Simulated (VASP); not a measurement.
# Br (Cmce) in VASP: single point with PBEsol

Aim: the single point of Br with PBEsol.

Everything below comes from runs of VASP 6.6.1. Logs are shortened: lines on timing, memory, paths and dates and some standing lists are left out, and cuts for length are marked.

## 1. The cell of the first run

It takes space group Cmce (No. 64, orthorhombic). Conventional cell: a = 7.176 Å, b = 4.024 Å, c = 8.529 Å, α = 90.00°, β = 90.00°, γ = 90.00°. Within 3.2 Å of Br (site symmetry m) lie 3 Br at 2.40 to 2.99 Å.

## 2. Single point, PBEsol

File INCAR:

```
ALGO = Normal
EDIFF = 1E-6
ENCUT = 520
GGA = PS
ISIF = 2
ISMEAR = 0
LASPH = T
LCHARG = F
LREAL = F
LWAVE = F
NBANDS = 22
NELM = 60
PREC = Accurate
SIGMA = 0.05
```

File KPOINTS:

```
k-points
0
Gamma
  12 12 6
```

File POSCAR:

```
Br
1.0
    3.5882450799     -2.0122441352      0.0000000000
    3.5882450799      2.0122441352      0.0000000000
    0.0000000000      0.0000000000      8.5293655116
Br
4
Direct
    0.8457177027      0.1542822973      0.1200664114
    0.1542822973      0.8457177027      0.8799335886
    0.3457177027      0.6542822973      0.3799335886
    0.6542822973      0.3457177027      0.6200664114
```

Potentials or basis: VASP PAW PBE potentials, release 64 (Br).

Run with:

```console
cat potpaw_PBE.64/Br/POTCAR > POTCAR
mpirun -np 1 vasp_std > vasp.out
```

OUTCAR:

```text
EDIFF = 1E-6
   ENCUT = 520
   GGA = PS
   ISIF = 2
   ISMEAR = 0
   LASPH = T
   LREAL = F
   NELM = 60
   PREC = Accurate

 ion  position               nearest neighbor table
   1  0.846  0.154  0.120-   2 2.40
   2  0.154  0.846  0.880-   1 2.40
   3  0.346  0.654  0.380-   4 2.40
   4  0.654  0.346  0.620-   3 2.40

  LATTYP: Found a base centered orthorhombic cell.
 ALAT       =     4.0244882704
 B/A-ratio  =     1.7832056345
 C/A-ratio  =     2.1193664731

  Lattice vectors:

 A1 = (  -3.5882450799,  -2.0122441352,   0.0000000000)
 A2 = (   3.5882450799,  -2.0122441352,   0.0000000000)
 A3 = (   0.0000000000,   0.0000000000,   8.5293655116)

Analysis of symmetry for initial positions (statically):
=====================================================================
 Subroutine PRICEL returns:
 Original cell was already a primitive cell.

 Routine SETGRP: Setting up the symmetry group for a
 base centered orthorhombic supercell.

 Subroutine GETGRP returns: Found  8 space group operations
 (whereof  4 operations were pure point group operations)
 out of a pool of  8 trial point group operations.

The static configuration has the point symmetry C_2h.
 The point group associated with its full space group is D_2h.

Analysis of symmetry for dynamics (positions and initial velocities):
=====================================================================
 Subroutine PRICEL returns:
 Original cell was already a primitive cell.

 Routine SETGRP: Setting up the symmetry group for a
 base centered orthorhombic supercell.

 Subroutine GETGRP returns: Found  8 space group operations
 (whereof  4 operations were pure point group operations)
 out of a pool of  8 trial point group operations.

The dynamic configuration has the point symmetry C_2h.
 The point group associated with its full space group is D_2h.

 Subroutine INISYM returns: Found  8 space group operations
 (whereof  4 operations are pure point group operations),
 and found     1 'primitive' translations

----------------------------------------------------------------------------------------

                                     Primitive cell

  volume of cell :     123.1713

  direct lattice vectors                    reciprocal lattice vectors
     3.588245080 -2.012244135  0.000000000     0.139343882 -0.248478796  0.000000000
     3.588245080  2.012244135  0.000000000     0.139343882  0.248478796  0.000000000
     0.000000000  0.000000000  8.529365512     0.000000000  0.000000000  0.117242015

  length of vectors
     4.113955422  4.113955422  8.529365512     0.284883186  0.284883186  0.117242015

  position of ions in fractional coordinates (direct lattice)
     0.845717703  0.154282297  0.120066411
     0.154282297  0.845717703  0.879933589
     0.345717703  0.654282297  0.379933589
     0.654282297  0.345717703  0.620066411

  ion indices of the primitive-cell ions
   primitive index   ion index
                 1           1
                 2           2
                 3           3
                 4           4

----------------------------------------------------------------------------------------

 KPOINTS: k-points

Automatic generation of k-mesh.
 Grid dimensions read from file:
 generate k-points for:   12   12    6

 Generating k-lattice:

  Cartesian coordinates                     Fractional coordinates (reciprocal lattice)
     0.011611990 -0.020706566  0.000000000     0.083333333  0.000000000  0.000000000
     0.011611990  0.020706566  0.000000000     0.000000000  0.083333333  0.000000000
     0.000000000  0.000000000  0.019540336     0.000000000  0.000000000  0.166666667

  Length of vectors
     0.023740265  0.023740265  0.019540336

  Shift w.r.t. Gamma in fractional coordinates (k-lattice)
     0.000000000  0.000000000  0.000000000

 Subroutine IBZKPT returns following result:
 ===========================================

 Found    172 irreducible k-points:

 Following reciprocal coordinates:
            Coordinates               Weight
  0.000000  0.000000  0.000000      1.000000
  0.083333 -0.000000  0.000000      4.000000
  0.166667  0.000000  0.000000      4.000000
  0.250000  0.000000  0.000000      4.000000
  0.333333  0.000000  0.000000      4.000000
  0.416667  0.000000  0.000000      4.000000
[... 16 lines left out ...]
  0.500000  0.166667  0.000000      4.000000
 -0.416667  0.166667  0.000000      4.000000
 [... further k-points ...]
   k-points           NKPTS =    172   k-points in BZ     NKDIM =    172   number of bands    NBANDS=     22
   number of dos      NEDOS =    301   number of ions     NIONS =      4
   total plane-waves  NPLWV =  65536
   dimension x,y,z NGX =    32 NGY =   32 NGZ =   64
   dimension x,y,z NGXF=    64 NGYF=   64 NGZF=  128
   ions per type =               4
   NGX,Y,Z   is equivalent  to a cutoff of  12.93, 12.93, 12.47 a.u.
   NGXF,Y,Z  is equivalent  to a cutoff of  25.86, 25.86, 24.95 a.u.
 SYSTEM =  unknown system
   PREC   = accura    normal or accurate (medium, high low for compatibility)
   ISTART =      0    job   : 0-new  1-cont  2-samecut
   ICHARG =      2    charge: 1-file 2-atom 10-const
   ISPIN  =      1    spin polarized calculation?
   LNONCOLLINEAR =      F non collinear calculations
   LSORBIT =      F    spin-orbit coupling
   LASPH  =      T    aspherical Exc in radial PAW
   ENCUT  =  520.0 eV  38.22 Ry    6.18 a.u.   7.65  7.65 15.86*2*pi/ulx,y,z
   NELM   =     60;   NELMIN=  2; NELMDL= -5     # of ELM steps
   EDIFF  = 0.1E-05   stopping-criterion for ELM
   LREAL  =      F    real-space projection
   EDIFFG = 0.1E-04   stopping-criterion for IOM
   NSW    =      0    number of steps for IOM
   IBRION =     -1    ionic relax: 0-MD 1-quasi-New 2-CG
   NFREE  =      0    steps in history (QN), initial steepest desc. (CG)
   ISIF   =      2    stress and relaxation
   ISYM   =      2    0-nonsym 1-usesym 2-fastsym
   POTIM  = 0.5000    time-step for ionic-motion
   TEBEG  =    0.0;   TEEND  =   0.0 temperature during run
   PSTRESS=    0.0 pullay stress
   NELECT =      28.0000    total number of electrons
   NUPDOWN=      -1.0000    fix difference up-down
   EMIN   =  10.00;   EMAX   =-10.00  energy-range for DOS
   EFERMI =   0.00;   METHOD = LEGACY
   ISMEAR =     0;   SIGMA  =   0.05  broadening in eV -4-tet -1-fermi 0-gaus
   EFERMI_NEDOS =   21; number of points for ismear=-14 and -15
   IALGO  =     38    algorithm
   IMIX   =      4    mixing-type and parameters
     AMIX     =   0.40;   BMIX     =  1.00
     AMIX_MAG =   1.60;   BMIX_MAG =  1.00
  volume/ion in A,a.u.               =      30.79       207.80
  Fermi-wavevector in a.u.,A,eV,Ry     =   0.999135  1.888092 13.582309  0.998272
  Thomas-Fermi vector in A             =   2.131405
   LORBIT       =      0    0 simple, 1 ext, 2 COOP (PROOUT), +10 PAW based schemes
   GGA     = PS    functional components
   LHFCALC =     F    Hartree Fock is set to
   AEXX    =    0.0000 exact exchange contribution
   IVDW    =     0    specifies the selected vdW correction
   LEPSILON=     F    determine dielectric tensor
   LRPA    =     F    only Hartree local field effects (RPA)
 non-spin polarized calculation
 Gauss-broadening in eV      SIGMA  =   0.05
  energy-cutoff  :      520.00
  volume of cell :      123.17
 maximum number of plane-waves:      3349
   NGX = 15   NGY = 15   NGZ = 31

 number of electron      28.0000001 magnetization

 Free energy of the ion-electron system (eV)
  ---------------------------------------------------
  ext. energy  EPLUGINS =         0.00000000
  ---------------------------------------------------
  free energy    TOTEN  =        -7.39816387 eV

  energy without entropy =       -7.39816387  energy(sigma->0) =       -7.39816387

 E-fermi :   0.7597     XC(G=0):  -8.5047

 val. band max:        0.4917807903   @ k =   0.0000   0.0000   0.0000
 cond. band min:       1.7028514862   @ k =   0.5000   0.4167   0.0000
 fundamental gap:      1.2110706960
 Fermi energy:         0.7596873373

 k-point     1 :       0.0000    0.0000    0.0000
  band No.  band energies     occupation
      1     -15.6421      2.00000
      2     -14.8656      2.00000
      3     -13.5316      2.00000
      4     -12.1041      2.00000
      5      -4.8782      2.00000
      6      -3.1694      2.00000
[... 14 lines left out ...]
     21       9.9924      0.00000
     22      10.3409      0.00000

 k-point     2 :       0.0833   -0.0000    0.0000
  band No.  band energies     occupation
      1     -15.6128      2.00000
      2     -14.8572      2.00000
      3     -13.5091      2.00000
      4     -12.1341      2.00000
      5      -4.8748      2.00000
      6      -3.2567      2.00000
[... 14 lines left out ...]
     21       9.9138      0.00000
     22      10.0851      0.00000

 k-point     3 :       0.1667    0.0000    0.0000
  band No.  band energies     occupation
      1     -15.5282      2.00000
      2     -14.8366      2.00000
      3     -13.4438      2.00000
      4     -12.2216      2.00000
      5      -4.8775      2.00000
      6      -3.5455      2.00000
[... 14 lines left out ...]
     21       9.3737      0.00000
     22       9.9013      0.00000

 k-point     4 :       0.2500    0.0000    0.0000
  band No.  band energies     occupation
      1     -15.3988      2.00000
      2     -14.8168      2.00000
      3     -13.3419      2.00000
      4     -12.3578      2.00000
      5      -4.9126      2.00000
      6      -3.9848      2.00000
[... 14 lines left out ...]
     21       9.5222      0.00000
     22       9.7564      0.00000

 k-point     5 :       0.3333    0.0000    0.0000
  band No.  band energies     occupation
      1     -15.2424      2.00000
      2     -14.8171      2.00000
      3     -13.2118      2.00000
      4     -12.5275      2.00000
      5      -4.9775      2.00000
      6      -4.4220      2.00000
[... 14 lines left out ...]
     21       9.6204      0.00000
     22      10.4885      0.00000

 k-point     6 :       0.4167    0.0000    0.0000
  band No.  band energies     occupation
      1     -15.0831      2.00000
      2     -14.8572      2.00000
      3     -13.0604      2.00000
      4     -12.7113      2.00000
      5      -5.0158      2.00000
      6      -4.7591      2.00000
[... 14 lines left out ...]
     21      10.5852      0.00000
     22      11.4142      0.00000

 k-point     7 :       0.5000    0.0000    0.0000
  band No.  band energies     occupation
      1     -14.9478      2.00000
      2     -14.9478      2.00000
      3     -12.8922      2.00000
      4     -12.8922      2.00000
      5      -4.9567      2.00000
      6      -4.9567      2.00000
[... 324 lines left out ...]
      6      -3.3201      2.00000
[... 14 lines left out ...]
     21       9.2484      0.00000
     22       9.8556      0.00000

 k-point    21 :       0.3333    0.1667    0.0000
  band No.  band energies     occupation
      1     -15.4488      2.00000
      2     -14.7850      2.00000
      3     -13.3747      2.00000
      4     -12.2153      2.00000
      5      -4.8191      2.00000
      6      -3.6259      2.00000
[... 14 lines left out ...]
     21       9.2098      0.00000
     22      10.0195      0.00000

 k-point    22 :       0.4167    0.1667    0.0000
  band No.  band energies     occupation
      1     -15.3190      2.00000
      2     -14.7731      2.00000
      3     -13.2723      2.00000
      4     -12.3616      2.00000
      5      -4.8655      2.00000
      6      -4.0701      2.00000
[... 14 lines left out ...]
     21       9.9553      0.00000
     22      10.0280      0.00000

 k-point    23 :       0.5000    0.1667    0.0000
  band No.  band energies     occupation
      1     -15.1738      2.00000
      2     -14.7922      2.00000
      3     -13.1495      2.00000
      4     -12.5434      2.00000
      5      -4.9364      2.00000
      6      -4.4923      2.00000
[... 14 lines left out ...]
     21      10.0285      0.00000
     22      10.1349      0.00000

 k-point    24 :      -0.4167    0.1667    0.0000
  band No.  band energies     occupation
      1     -15.0357      2.00000
      2     -14.8570      2.00000
      3     -13.0110      2.00000
      4     -12.7376      2.00000
      5      -4.9669      2.00000
      6      -4.8044      2.00000
[... 14 lines left out ...]
     21      10.4040      0.00000
     22      10.7545      0.00000

 [... further k-points ...]

------------------------ aborting loop because EDIFF is reached ----------------------------------------

  FORCE on cell =-STRESS in cart. coord.  units (eV):
  Direction    XX          YY          ZZ          XY          YZ          ZX
  --------------------------------------------------------------------------------------
  -------------------------------------------------------------------------------------
  Total        0.0064807      0.0217438      0.0753494      0.0000000      0.0000000      0.0000000
  in kB        0.0842992      0.2828376      0.9801236      0.0000000      0.0000000      0.0000000
  external PRESSURE =       0.4490868 kB  Pullay stress =       0.0000000 kB

 VOLUME and BASIS-vectors are now :
 -----------------------------------------------------------------------------
  energy-cutoff  :      520.00
  volume of cell :      123.17
      direct lattice vectors                 reciprocal lattice vectors
     3.588245080 -2.012244135  0.000000000     0.139343882 -0.248478796  0.000000000
     3.588245080  2.012244135  0.000000000     0.139343882  0.248478796  0.000000000
     0.000000000  0.000000000  8.529365512     0.000000000  0.000000000  0.117242015

 POSITION                                       TOTAL-FORCE (eV/Angst)
 -----------------------------------------------------------------------------------
      3.58825     -1.39134      1.02409         0.000000      0.007353      0.011188
      3.58825      1.39134      7.50528         0.000000     -0.007353     -0.011188
      3.58825      0.62091      3.24059         0.000000      0.007353     -0.011188
      3.58825     -0.62091      5.28877         0.000000     -0.007353      0.011188
 -----------------------------------------------------------------------------------
    total drift:                                0.000000      0.000000      0.000000

  FREE ENERGIE OF THE ION-ELECTRON SYSTEM (eV)
  ---------------------------------------------------
  free  energy   TOTEN  =        -7.3981638673 eV

  energy  without entropy=       -7.3981638673  energy(sigma->0) =       -7.39816387
```

Run time: 9.3 min. Hardware: 1 thread of AMD EPYC 7R43 (Zen 3), shared host; peak memory 0.43 GiB.

What came out:

```
Free energy            : -7.3982 eV
Pressure               : 0.0 GPa
Largest force          : 0.013 eV/Å
Band gap on the k mesh : 1.21 eV (least direct gap 1.28 eV)
```

Forces in eV/Å, atoms in the order of the input:
```
Br   0.000  0.007  0.011
Br   0.000 -0.007 -0.011
Br   0.000  0.007 -0.011
Br   0.000 -0.007  0.011
```

Stress tensor (GPa, compression positive):
```
0.01 0.00 0.00
0.00 0.03 0.00
0.00 0.00 0.10
```

Caveat: the PAW data sets were made with another functional, which shifts forces and pressure a little. A k mesh can miss the band edges.
